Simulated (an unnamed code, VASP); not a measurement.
# One calculation of Co3Bi, two programs

INCAR

```
SYSTEM = Co3Bi
  ALGO = Fast
  EDIFF = 1E-7
  ENCUT = 520
  GGA = PE
  ISIF = 2
  ISMEAR = 0
  ISPIN = 2
  LASPH = .True.
  LCHARG = .True.
  LELF = .True.
  LMAXMIX = 4
  LORBIT = 11
  LREAL = .False.
  LVHAR = .True.
  LWAVE = .False.
  MAGMOM = 2 2 2 0
  NBANDS = 33
  NELM = 150
  PREC = Accurate
  SIGMA = 0.1
```

File KPOINTS:

```
k-points
0
Gamma
  12 12 12
  0 0 0
```

The input POSCAR:

```
Co3Bi
1.0
    0.0000000000      3.0616054462      3.0616054462
    3.0616054462      0.0000000000      3.0616054462
    3.0616054462      3.0616054462      0.0000000000
Co Bi
3 1
Direct
    0.2500000000      0.2500000000      0.2500000000
    0.7500000000      0.7500000000      0.7500000000
    0.5000000000      0.5000000000      0.5000000000
    0.0000000000      0.0000000000      0.0000000000
```

Input for the unnamed code:

```yaml
crystal:
  lattice:
    - [0.0, 3.0616054462, 3.0616054462]
    - [3.0616054462, 0.0, 3.0616054462]
    - [3.0616054462, 3.0616054462, 0.0]
  atoms:
    - { symbol: Co, position: [0.25, 0.25, 0.25], spin: 2.0 }
    - { symbol: Co, position: [0.75, 0.75, 0.75], spin: 2.0 }
    - { symbol: Co, position: [0.5, 0.5, 0.5], spin: 2.0 }
    - { symbol: Bi, position: [0.0, 0.0, 0.0] }
basis:
  ecutwfc: 420
kpoints:
  mp_grid: { grid: [12, 12, 12] }
hamiltonian:
  xc: pbe
scf:
  occupations: { method: gaussian, width: 0.1 }
  lower_state_search: "off"
output:
  forces: true
  stress: true
  eigenvalues: true
  populations: true
magnetization:
  spin_polarized: true
```

Alike in both runs: task single point; functional PBE; k mesh 12 × 12 × 12; occupations gaussian, width 0.1 eV; collinear spin.

|  | VASP | unnamed code |
| --- | --- | --- |
| version | VASP 6.6.1 | unnamed code |
| potentials or method | VASP PAW PBE potentials, release 64 (Co, Bi_d) | scalar-relativistic, plane waves, PAW |
| plane-wave cutoff (eV) | 520 | 420 |
| valence electrons in the cell | 42 | 66 |

|  | VASP | unnamed code | unnamed code less VASP |
| --- | --- | --- | --- |
| gap on the k mesh at the Fermi level (eV) | none | none | - |
| pressure (GPa) | -0.2 | 0.0 | +0.20 |
| net moment per atom (μB) | 1.06 | 1.07 | +0.009 |
| size of the moment on the site where the two differ most (μB) | 1.38 | 1.41 | +0.030 |

Site moments also hang on the region over which each program counts them. A gap of «none» marks a metal or a gap that the smearing closes. With one functional, cell and mesh, what is left measures potentials, basis and numerics. VASP's potentials hold 42 valence electrons a cell and the unnamed code's 66, so a difference there can come from the potentials and not from the codes.

Neither program's run includes spin-orbit coupling.

Time and hardware:

|  | unnamed code | VASP |
| --- | --- | --- |
| wall time | 34 s | not given |
| run on | 1 thread | 1 core |
| processor | Arm Neoverse V1 | Intel Xeon 6975P-C (Granite Rapids) |
| launch command | `dft run input.yaml --threads 1 --pin off --max-ram 2560MiB --backend cpu --events-out ev --progress --plain --runs-dir out` | `mpirun -np 1 vasp_std > vasp.out` |

Each run was timed once on a host shared with other jobs, which can slow it. A time includes anything else that the run computed. The unnamed code was a development build.
